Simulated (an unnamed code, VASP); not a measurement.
**One calculation of CoO, two programs**

```xyz
2
Lattice="1.5055 0.8692 2.4399 -1.5055 0.8692 2.4399 0.0000 -1.7384 2.4399" Properties=species:S:1:pos:R:3 pbc="T T T"
Co    0.0000    0.0000    0.0000
O     0.0000    0.0000    3.6599
```

Alike in both runs: task single point; functional PBE; k mesh 11 × 11 × 11; occupations fermi-dirac, width 0.05 eV; collinear spin.

```csv
,VASP,unnamed code
version,VASP 6.6.1,unnamed code
potentials or method,"VASP PAW PBE potentials, release 64 (Co_sv, O)",unnamed-code PAW
plane-wave cutoff (eV),700,420
valence electrons in the cell,23,23
```

|  | VASP | unnamed code | unnamed code less VASP |
| --- | --- | --- | --- |
| gap on the k mesh at the Fermi level (eV) | none | none | - |
| pressure (GPa) | -1.1 | 0.0 | +1.03 |
| traceless stress, the component that is largest in VASP (GPa) | -0.32 | -0.30 | +0.021 |
| net moment per atom (μB) | 1.45 | 1.45 | +0.003 |
| size of the moment on the site where the two differ most (μB) | 2.50 | 2.47 | -0.031 |

Site moments also hang on the region over which each program counts them. A gap of «none» marks a metal or a gap that the smearing closes. The functional is the same, so the differences come from potentials, cutoffs and numerics.

Run times:

|  | VASP | unnamed code |
| --- | --- | --- |
| wall time | not given | 5.3 s |
| run on | 1 core | 2 threads |
| processor | AMD EPYC 7R13 (Zen 3) | Arm Neoverse V2 |
| launch command | `mpirun -np 1 vasp_std > vasp.out` | `dft run input.yaml --threads 2 --pin off --max-ram 5632MiB --backend cpu --events-out ev --progress --plain --runs-dir out` |

Each time is that of a single run on a host shared with other jobs, which can slow it. A run may also have computed things that aren't shown. The unnamed code was a development build. These times show the scale of the cost.
